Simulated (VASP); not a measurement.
Input of a VASP 6.6.1 run:

File POSCAR:

```
KI
1.0
    4.2909400946      0.0000000000      0.0000000000
    0.0000000000      4.2909400946      0.0000000000
    0.0000000000      0.0000000000      4.2909400946
K I
1 1
Direct
    0.0000000000      0.0000000000      0.0000000000
    0.5000000000      0.5000000000      0.5000000000
```

File INCAR.step1:

```
PREC     = Accurate       # precision mode
ENCUT    = 500            # plane-wave cutoff, eV
EDIFF    = 1E-8           # SCF threshold, eV
ISMEAR   = 0              # smearing method
SIGMA    = 0.01           # smearing width, eV
LREAL    = False          # projectors in reciprocal space
LASPH    = True           # aspherical terms in the spheres
NELM     = 100            # most SCF steps
ALGO     = Normal         # electronic algorithm
LWAVE    = True           # write WAVECAR
LCHARG   = False          # write CHGCAR
METAGGA  = R2SCAN         # meta-GGA
LMIXTAU  = True
```

File INCAR.step2:

```
PREC     = Accurate       # precision mode
ENCUT    = 500            # plane-wave cutoff, eV
EDIFF    = 1E-8           # SCF threshold, eV
ISMEAR   = 0              # smearing method
SIGMA    = 0.01           # smearing width, eV
LREAL    = False          # projectors in reciprocal space
LASPH    = True           # aspherical terms in the spheres
NELM     = 1              # most SCF steps
ALGO     = Exact          # electronic algorithm
LWAVE    = True           # write WAVECAR
LCHARG   = False          # write CHGCAR
METAGGA  = R2SCAN         # meta-GGA
LMIXTAU  = True         
NBANDS   = 187            # bands
LOPTICS  = True           # frequency-dependent dielectric function
ISTART   = 1
```

File INCAR.step3:

```
PREC     = Accurate       # precision mode
ENCUT    = 500            # plane-wave cutoff, eV
EDIFF    = 1E-8           # SCF threshold, eV
ISMEAR   = 0              # smearing method
SIGMA    = 0.01           # smearing width, eV
LREAL    = False          # projectors in reciprocal space
LASPH    = True           # aspherical terms in the spheres
ALGO     = EVGW0          # electronic algorithm
LWAVE    = False          # write WAVECAR
LCHARG   = False          # write CHGCAR
METAGGA  = R2SCAN         # meta-GGA
LMIXTAU  = True         
NELMGW   = 1            
NBANDS   = 187            # bands
ENCUTGW  = 100.0          # cutoff of the response function
NOMEGA   = 96             # frequency points
PRECFOCK = Fast         
ISTART   = 1            
NBANDSGW = 16           
OMEGAMAX = 20
```

The input KPOINTS:

```
regular mesh
0
Gamma
  4 4 4
```

Potentials or basis: VASP PAW PBE potentials, release 64 (K_sv_GW, I_GW).

Launch:

```console
$ cat potpaw_PBE.64/K_sv_GW/POTCAR potpaw_PBE.64/I_GW/POTCAR > POTCAR
$ cp INCAR.step1 INCAR
$ mpirun -np 1 vasp_std > vasp.out
$ cp INCAR.step2 INCAR
$ mpirun -np 1 vasp_std > vasp.out
$ cp INCAR.step3 INCAR
$ mpirun -np 1 vasp_std > vasp.out
```

(1) What does it give for the quasiparticle gap?

(2) What does it give for the least direct quasiparticle gap?

(3) Estimate the band gap of the starting levels on the mesh.

(4) Predict the least direct gap of the starting levels on the mesh.

## Answers

(1) 5.55 eV.

(2) 5.95 eV.

(3) 4.03 eV.

(4) 4.40 eV.

Caveat: the k points lie up to 0.37 Å⁻¹ apart; bands, screening cutoff and mesh are small and nothing is extrapolated, so the quasiparticle values aren't converged; the structure was generated, so it needn't be the stable form of KI; spin-orbit coupling is left out, which moves the levels of the heavy elements.

The VASP run behind this (2 atoms in its input) took 18 min of wall time on one MPI rank of Intel Xeon 8259CL. The host was shared with other jobs, which can slow a run.
